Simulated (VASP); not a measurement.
# SnPb3O4 (Pmm2) in VASP: settings compared

SnPb3O4 is run at these levels: PBE, PBE+D3(BJ); tasks: single point.

All numbers are computed with VASP 6.6.1; they aren't measurements. Logs are shortened: lines on timing, memory, paths and dates and some standing lists are left out, and cuts for length are marked.

## Step 1: The cell of the first run

Symmetry: Pmm2, No. 25, orthorhombic system. The conventional cell has a = 3.926 Å, b = 7.858 Å, c = 4.961 Å, α = 90.00°, β = 90.00°, γ = 90.00°. Within 3.0 Å of Pb (site symmetry mm2) lie 4 O at 2.30 to 2.35 Å. Pb (site symmetry m) has 4 O at 2.32 to 2.33 Å within 3.1 Å. O (site symmetry m) has 1 Sn at 2.16 Å and 3 Pb at 2.33 to 2.35 Å and 4 O at 2.72 to 2.84 Å within 2.9 Å. O (site symmetry mm2) has 4 Pb at 2.30 to 2.33 Å and 4 O at 2.84 Å within 3.0 Å. Within 2.9 Å of O (site symmetry mm2) lie 2 Sn at 2.21 Å and 2 Pb at 2.32 Å and 4 O at 2.72 Å. Sn (site symmetry mm2) has 4 O at 2.16 to 2.21 Å within 2.9 Å.

## Step 2: Single point, PBE

The input, INCAR:

```
SYSTEM = SnPb3O4
PREC = Accurate
ENCUT = 520
EDIFF = 1E-7
ISMEAR = -1
SIGMA = 0.02
LREAL = .False.
LASPH = .True.
NELM = 100
ALGO = Normal
ISIF = 2
LWAVE = .False.
LCHARG = .True.
GGA = PE
LELF = .True.
LVHAR = .True.
NBANDS = 50
```

The input, KPOINTS:

```
regular mesh
0
Gamma
  6 4 6
  0 0 0
```

The input, POSCAR:

```
SnPb3O4
1.0
    3.9259014220      0.0000000000      0.0000000000
    0.0000000000      7.8583849337      0.0000000000
    0.0000000000      0.0000000000      4.9612813240
Pb O Sn
3 4 1
Direct
    0.5000000000      0.0000000000      0.7614214025
    0.0000000000      0.2553112442      0.2440958733
    0.0000000000      0.7446887558      0.2440958733
    0.5000000000      0.2612854660     -0.0069059582
    0.0000000000      0.0000000000      0.0036910795
    0.5000000000      0.7387145340     -0.0069059582
    0.0000000000      0.5000000000     -0.0177111903
    0.5000000000      0.5000000000      0.7782188780
```

Potentials or basis: VASP PAW PBE potentials, release 64 (Pb_d, O, Sn_d).

Run with:

```sh
cat potpaw_PBE.64/Pb_d/POTCAR potpaw_PBE.64/O/POTCAR potpaw_PBE.64/Sn_d/POTCAR > POTCAR
mpirun -np 1 vasp_std > vasp.out
```

OUTCAR:

```text
SYSTEM = SnPb3O4
   PREC = Accurate
   ENCUT = 520
   EDIFF = 1E-7
   ISMEAR = -1
   LREAL = .False.
   LASPH = .True.
   NELM = 100
   ISIF = 2
   GGA = PE

 ion  position               nearest neighbor table
   1  0.500  0.000  0.761-   5 2.30   5 2.30   6 2.35   4 2.35   2 3.69   2 3.69   3 3.69   3 3.69
                             3 3.80   2 3.80   2 3.80   3 3.80   8 3.93   8 3.93
   2  0.000  0.255  0.244-   7 2.32   4 2.33   4 2.33   5 2.33   8 3.59   8 3.59   1 3.69   1 3.69
                             1 3.80   1 3.80   8 3.82   8 3.82   3 3.85   3 4.01
   3  0.000  0.745  0.244-   7 2.32   6 2.33   6 2.33   5 2.33   8 3.59   8 3.59   1 3.69   1 3.69
                             1 3.80   1 3.80   8 3.82   8 3.82   2 3.85   2 4.01
   4  0.500  0.261  0.993-   8 2.16   2 2.33   2 2.33   1 2.35
   5  0.000  0.000  0.004-   1 2.30   1 2.30   3 2.33   2 2.33
   6  0.500  0.739  0.993-   8 2.16   3 2.33   3 2.33   1 2.35
   7  0.000  0.500  0.982-   8 2.21   8 2.21   2 2.32   3 2.32
   8  0.500  0.500  0.778-   4 2.16   6 2.16   7 2.21   7 2.21   2 3.59   2 3.59   3 3.59   3 3.59
                             3 3.82   2 3.82   2 3.82   3 3.82   1 3.93   1 3.93

  LATTYP: Found a simple orthorhombic cell.
 ALAT       =     3.9259014220
 B/A-ratio  =     1.2637304891
 C/A-ratio  =     2.0016765805

  Lattice vectors:

 A1 = (  -3.9259014220,   0.0000000000,   0.0000000000)
 A2 = (   0.0000000000,   0.0000000000,   4.9612813240)
 A3 = (   0.0000000000,   7.8583849337,   0.0000000000)

Analysis of symmetry for initial positions (statically):
=====================================================================
 Subroutine PRICEL returns:
 Original cell was already a primitive cell.

 Routine SETGRP: Setting up the symmetry group for a
 simple orthorhombic supercell.

 Subroutine GETGRP returns: Found  4 space group operations
 (whereof  4 operations were pure point group operations)
 out of a pool of  8 trial point group operations.

The static configuration has the point symmetry C_2v.

Analysis of symmetry for dynamics (positions and initial velocities):
=====================================================================
 Subroutine PRICEL returns:
 Original cell was already a primitive cell.

 Routine SETGRP: Setting up the symmetry group for a
 simple orthorhombic supercell.

 Subroutine GETGRP returns: Found  4 space group operations
 (whereof  4 operations were pure point group operations)
 out of a pool of  8 trial point group operations.

The dynamic configuration has the point symmetry C_2v.

 Subroutine INISYM returns: Found  4 space group operations
 (whereof  4 operations are pure point group operations),
 and found     1 'primitive' translations

----------------------------------------------------------------------------------------

                                     Primitive cell

  volume of cell :     153.0617

  direct lattice vectors                    reciprocal lattice vectors
     3.925901422  0.000000000  0.000000000     0.254718571  0.000000000  0.000000000
     0.000000000  7.858384934  0.000000000     0.000000000  0.127252611  0.000000000
     0.000000000  0.000000000  4.961281324     0.000000000  0.000000000  0.201560834

  length of vectors
     3.925901422  7.858384934  4.961281324     0.254718571  0.127252611  0.201560834

  position of ions in fractional coordinates (direct lattice)
     0.500000000  0.000000000  0.761421402
     0.000000000  0.255311244  0.244095873
     0.000000000  0.744688756  0.244095873
     0.500000000  0.261285466  0.993094042
     0.000000000  0.000000000  0.003691080
     0.500000000  0.738714534  0.993094042
     0.000000000  0.500000000  0.982288810
     0.500000000  0.500000000  0.778218878

  ion indices of the primitive-cell ions
   primitive index   ion index
                 1           1
                 2           2
                 3           3
                 4           4
                 5           5
                 6           6
                 7           7
                 8           8

----------------------------------------------------------------------------------------

 KPOINTS: regular mesh

Automatic generation of k-mesh.
 Grid dimensions read from file:
 generate k-points for:    6    4    6

 Generating k-lattice:

  Cartesian coordinates                     Fractional coordinates (reciprocal lattice)
     0.042453095  0.000000000  0.000000000     0.166666667  0.000000000  0.000000000
     0.000000000  0.031813153  0.000000000     0.000000000  0.250000000  0.000000000
     0.000000000  0.000000000  0.033593472     0.000000000  0.000000000  0.166666667

  Length of vectors
     0.042453095  0.031813153  0.033593472

  Shift w.r.t. Gamma in fractional coordinates (k-lattice)
     0.000000000  0.000000000  0.000000000

 Subroutine IBZKPT returns following result:
 ===========================================

 Found     48 irreducible k-points:

 Following reciprocal coordinates:
            Coordinates               Weight
  0.000000  0.000000  0.000000      1.000000
  0.166667  0.000000  0.000000      2.000000
  0.333333  0.000000  0.000000      2.000000
  0.500000  0.000000  0.000000      1.000000
  0.000000  0.250000  0.000000      2.000000
  0.166667  0.250000  0.000000      4.000000
[... 16 lines left out ...]
  0.333333  0.500000  0.166667      4.000000
  0.500000  0.500000  0.166667      2.000000
 [... further k-points ...]
   k-points           NKPTS =     48   k-points in BZ     NKDIM =     48   number of bands    NBANDS=     50
   number of dos      NEDOS =    301   number of ions     NIONS =      8
   total plane-waves  NPLWV =  72000
   dimension x,y,z NGX =    30 NGY =   60 NGZ =   40
   dimension x,y,z NGXF=    60 NGYF=  120 NGZF=   80
   ions per type =               3   4   1
   NGX,Y,Z   is equivalent  to a cutoff of  12.70, 12.69, 13.40 a.u.
   NGXF,Y,Z  is equivalent  to a cutoff of  25.41, 25.39, 26.81 a.u.
 SYSTEM =  SnPb3O4
   PREC   = accura    normal or accurate (medium, high low for compatibility)
   ISTART =      0    job   : 0-new  1-cont  2-samecut
   ICHARG =      2    charge: 1-file 2-atom 10-const
   ISPIN  =      1    spin polarized calculation?
   LNONCOLLINEAR =      F non collinear calculations
   LSORBIT =      F    spin-orbit coupling
   LASPH  =      T    aspherical Exc in radial PAW
   ENCUT  =  520.0 eV  38.22 Ry    6.18 a.u.   7.30 14.61  9.22*2*pi/ulx,y,z
   NELM   =    100;   NELMIN=  2; NELMDL= -5     # of ELM steps
   EDIFF  = 0.1E-06   stopping-criterion for ELM
   LREAL  =      F    real-space projection
   EDIFFG = 0.1E-05   stopping-criterion for IOM
   NSW    =      0    number of steps for IOM
   IBRION =     -1    ionic relax: 0-MD 1-quasi-New 2-CG
   NFREE  =      0    steps in history (QN), initial steepest desc. (CG)
   ISIF   =      2    stress and relaxation
   ISYM   =      2    0-nonsym 1-usesym 2-fastsym
   POTIM  = 0.5000    time-step for ionic-motion
   TEBEG  =    0.0;   TEEND  =   0.0 temperature during run
   PSTRESS=    0.0 pullay stress
   NELECT =      80.0000    total number of electrons
   NUPDOWN=      -1.0000    fix difference up-down
   EMIN   =  10.00;   EMAX   =-10.00  energy-range for DOS
   EFERMI =   0.00;   METHOD = LEGACY
   ISMEAR =    -1;   SIGMA  =   0.02  broadening in eV -4-tet -1-fermi 0-gaus
   EFERMI_NEDOS =   21; number of points for ismear=-14 and -15
   IALGO  =     38    algorithm
   IMIX   =      4    mixing-type and parameters
     AMIX     =   0.40;   BMIX     =  1.00
     AMIX_MAG =   1.60;   BMIX_MAG =  1.00
  volume/ion in A,a.u.               =      19.13       129.11
  Fermi-wavevector in a.u.,A,eV,Ry     =   1.318710  2.492001 23.660479  1.738996
  Thomas-Fermi vector in A             =   2.448660
   LORBIT       =      0    0 simple, 1 ext, 2 COOP (PROOUT), +10 PAW based schemes
   GGA     = PE    functional components
   LHFCALC =     F    Hartree Fock is set to
   AEXX    =    0.0000 exact exchange contribution
   IVDW    =     0    specifies the selected vdW correction
   LEPSILON=     F    determine dielectric tensor
   LRPA    =     F    only Hartree local field effects (RPA)
 non-spin polarized calculation
  energy-cutoff  :      520.00
  volume of cell :      153.06
 maximum number of plane-waves:      4158
 NGX is ok and might be reduce to    30

 number of electron      79.9999997 magnetization

 Free energy of the ion-electron system (eV)
  ---------------------------------------------------
  ext. energy  EPLUGINS =         0.00000000
  ---------------------------------------------------
  free energy    TOTEN  =       -43.52176780 eV

  energy without entropy =      -43.52176780  energy(sigma->0) =      -43.52176780

 E-fermi :   6.2253     XC(G=0):  -9.9768

 val. band max:        5.8354697016   @ k =   0.0000   0.5000   0.0000
 cond. band min:       6.6207766487   @ k =   0.5000   0.0000   0.0000
 fundamental gap:      0.7853069470
 Fermi energy:         6.2252905058

 k-point     1 :       0.0000    0.0000    0.0000
  band No.  band energies     occupation
      1     -15.1365      2.00000
      2     -15.0002      2.00000
      3     -14.8542      2.00000
      4     -14.8301      2.00000
      5     -14.8301      2.00000
      6     -13.2244      2.00000
[... 42 lines left out ...]
     49      12.1483      0.00000
     50      12.1665      0.00000

 k-point     2 :       0.1667    0.0000    0.0000
  band No.  band energies     occupation
      1     -15.1161      2.00000
      2     -14.9992      2.00000
      3     -14.8896      2.00000
      4     -14.8338      2.00000
      5     -14.8182      2.00000
      6     -13.1139      2.00000
[... 42 lines left out ...]
     49      11.7163      0.00000
     50      12.2407      0.00000

 k-point     3 :       0.3333    0.0000    0.0000
  band No.  band energies     occupation
      1     -15.0727      2.00000
      2     -14.9971      2.00000
      3     -14.9493      2.00000
      4     -14.8414      2.00000
      5     -14.8050      2.00000
      6     -12.8462      2.00000
[... 1102 lines left out ...]
     49      12.7030      0.00000
     50      12.8872      0.00000

 k-point    24 :       0.5000    0.5000    0.1667
  band No.  band energies     occupation
      1     -15.0446      2.00000
      2     -14.9974      2.00000
      3     -14.9823      2.00000
      4     -14.8452      2.00000
      5     -14.7980      2.00000
      6     -12.6845      2.00000
[... 42 lines left out ...]
     49      13.1363      0.00000
     50      13.2750      0.00000

 [... further k-points ...]

------------------------ aborting loop because EDIFF is reached ----------------------------------------

  FORCE on cell =-STRESS in cart. coord.  units (eV):
  Direction    XX          YY          ZZ          XY          YZ          ZX
  --------------------------------------------------------------------------------------
  -------------------------------------------------------------------------------------
  Total        4.9270495      4.9147122      3.9168451      0.0000000      0.0000000      0.0000000
  in kB       51.5740173     51.4448769     40.9996770      0.0000000      0.0000000      0.0000000
  external PRESSURE =      48.0061904 kB  Pullay stress =       0.0000000 kB

 VOLUME and BASIS-vectors are now :
 -----------------------------------------------------------------------------
  energy-cutoff  :      520.00
  volume of cell :      153.06
      direct lattice vectors                 reciprocal lattice vectors
     3.925901422  0.000000000  0.000000000     0.254718571  0.000000000  0.000000000
     0.000000000  7.858384934  0.000000000     0.000000000  0.127252611  0.000000000
     0.000000000  0.000000000  4.961281324     0.000000000  0.000000000  0.201560834

 POSITION                                       TOTAL-FORCE (eV/Angst)
 -----------------------------------------------------------------------------------
      1.96295      0.00000      3.77763         0.000000      0.000000     -0.382645
      0.00000      2.00633      1.21103         0.000000     -0.002138      0.412411
      0.00000      5.85205      1.21103        -0.000000      0.002138      0.412411
      1.96295      2.05328      4.92702         0.000000     -0.093057      0.035246
      0.00000      0.00000      0.01831         0.000000      0.000000      0.030855
      1.96295      5.80510      4.92702         0.000000      0.093057      0.035246
      0.00000      3.92919      4.87341         0.000000      0.000000      0.026726
      1.96295      3.92919      3.86096         0.000000      0.000000     -0.570248
 -----------------------------------------------------------------------------------
    total drift:                                0.000000      0.000000     -0.000421

  FREE ENERGIE OF THE ION-ELECTRON SYSTEM (eV)
  ---------------------------------------------------
  free  energy   TOTEN  =       -43.5217678014 eV

  energy  without entropy=      -43.5217678013  energy(sigma->0) =      -43.52176780
```

It took 8 min on 1 thread of Intel Xeon Platinum 8488C (Sapphire Rapids), shared host; peak memory 0.46 GiB.

Results:

```
Free energy            : -43.5218 eV
Pressure               : 4.8 GPa
Largest force          : 0.570 eV/Å
Band gap on the k mesh : 0.79 eV (least direct gap 2.14 eV)
```

Forces in eV/Å, atoms in the order of the input:
```
Pb   0.000  0.000 -0.383
Pb   0.000 -0.002  0.412
Pb   0.000  0.002  0.412
O    0.000 -0.093  0.035
O    0.000  0.000  0.031
O    0.000  0.093  0.035
O    0.000  0.000  0.027
Sn   0.000  0.000 -0.570
```

Levels at points of the mesh, in eV from the valence-band top:
| k point | band 38 | band 39 | band 40 | band 41 | band 42 | band 43 |
| --- | --- | --- | --- | --- | --- | --- |
| (0.00, 0.00, 0.00) | -2.17 | -2.04 | -0.05 | 2.19 | 3.15 | 3.36 |
| (0.50, 0.00, 0.00) | -1.67 | -1.46 | -1.35 | 0.79 | 0.80 | 3.18 |
| (0.00, 0.50, 0.00) | -2.43 | -0.81 | 0.00 | 3.06 | 3.11 | 3.45 |
| (0.50, 0.50, 0.00) | -2.01 | -1.79 | -1.42 | 2.01 | 2.04 | 2.39 |
| (0.00, 0.00, 0.50) | -1.55 | -1.49 | -0.97 | 1.65 | 2.79 | 3.01 |
| (0.50, 0.00, 0.50) | -1.56 | -1.46 | -0.84 | 2.77 | 2.79 | 3.01 |
| (0.00, 0.50, 0.50) | -1.61 | -1.45 | -0.87 | 1.82 | 1.96 | 2.67 |
| (0.50, 0.50, 0.50) | -2.05 | -1.92 | -0.95 | 2.97 | 2.97 | 3.23 |

Caveat: the cell stands under pressure; spin-orbit coupling is left out, which moves the levels of the heavy elements.

## Step 3: Single point, PBE+D3(BJ)

This run uses another cell than the first one, of 19.53 Å³/atom.

The input, INCAR:

```
SYSTEM = SnPb3O4
ALGO = Normal
EDIFF = 1E-7
ENCUT = 520
GGA = PE
ISIF = 2
ISMEAR = -1
IVDW = 12
LASPH = .TRUE.
LCHARG = .FALSE.
LREAL = .FALSE.
LWAVE = .FALSE.
NBANDS = 50
NELM = 60
PREC = Accurate
SIGMA = 0.02
```

The input, KPOINTS:

```
k-points
0
G
  6 4 6
  0 0 0
```

The input, POSCAR:

```
SnPb3O4
1.0
    3.9780874719      0.0000000000      0.0000000000
    0.0000000000      7.9615754156      0.0000000000
    0.0000000000      0.0000000000      4.9335359704
Pb O Sn
3 4 1
Direct
    0.5000000000      0.0000000000      0.7611195908
    0.0000000000      0.2564416324      0.2462893137
    0.0000000000      0.7435583676      0.2462893137
    0.5000000000      0.2614379063     -0.0068912036
    0.0000000000      0.0000000000      0.0063264997
    0.5000000000      0.7385620937     -0.0068912036
    0.0000000000      0.5000000000     -0.0197587134
    0.5000000000      0.5000000000      0.7735164027
```

Potentials or basis: VASP PAW PBE potentials, release 64 (Pb_d, O, Sn_d).

Run with:

```sh
cat potpaw_PBE.64/Pb_d/POTCAR potpaw_PBE.64/O/POTCAR potpaw_PBE.64/Sn_d/POTCAR > POTCAR
mpirun -np 1 vasp_std > vasp.out
```

It took 7.7 min on 1 thread of Intel Xeon Platinum 8488C (Sapphire Rapids), shared host; peak memory 0.46 GiB.

The run converged. Its results:

| Property | Result |
| --- | --- |
| Free energy | -45.4895 eV |
| Pressure | 0.1 GPa |
| Largest force | 0.070 eV/Å |
| Band gap on the k mesh | 0.80 eV (least direct gap 2.11 eV) |
| Dispersion energy per atom | -0.235 eV |

Forces on the atoms (eV/Å):
```
Pb   0.000  0.000 -0.038
Pb   0.000 -0.003  0.042
Pb   0.000  0.003  0.042
O    0.000 -0.008  0.007
O    0.000  0.000  0.003
O    0.000  0.008  0.007
O    0.000  0.000  0.008
Sn   0.000  0.000 -0.070
```

Levels at points of the mesh, in eV from the valence-band top:
```csv
k point,band 36,band 37,band 38,band 39,band 40,band 41,band 42,band 43,band 44,band 45
"(0.00, 0.00, 0.00)",-2.06,-2.02,-2.02,-1.91,-0.09,2.19,3.16,3.35,5.16,5.16
"(0.50, 0.00, 0.00)",-2.06,-1.99,-1.53,-1.33,-1.31,0.80,0.82,3.18,3.24,4.77
"(0.00, 0.50, 0.00)",-2.43,-2.42,-2.24,-0.78,0.00,3.06,3.11,3.42,3.74,5.07
"(0.50, 0.50, 0.00)",-2.51,-1.90,-1.87,-1.65,-1.35,2.02,2.05,2.39,2.51,4.95
"(0.00, 0.00, 0.50)",-2.08,-2.05,-1.42,-1.30,-0.89,1.64,2.81,3.02,3.57,3.64
"(0.50, 0.00, 0.50)",-2.31,-1.54,-1.43,-1.33,-0.78,2.81,2.83,3.06,3.11,4.52
"(0.00, 0.50, 0.50)",-2.43,-1.59,-1.46,-1.27,-0.79,1.83,1.96,2.64,3.36,4.18
"(0.50, 0.50, 0.50)",-2.09,-1.94,-1.94,-1.79,-0.92,3.01,3.02,3.28,3.45,4.08
```

Caveat: spin-orbit coupling is left out, which moves the levels of the heavy elements. A k mesh can miss the band edges.
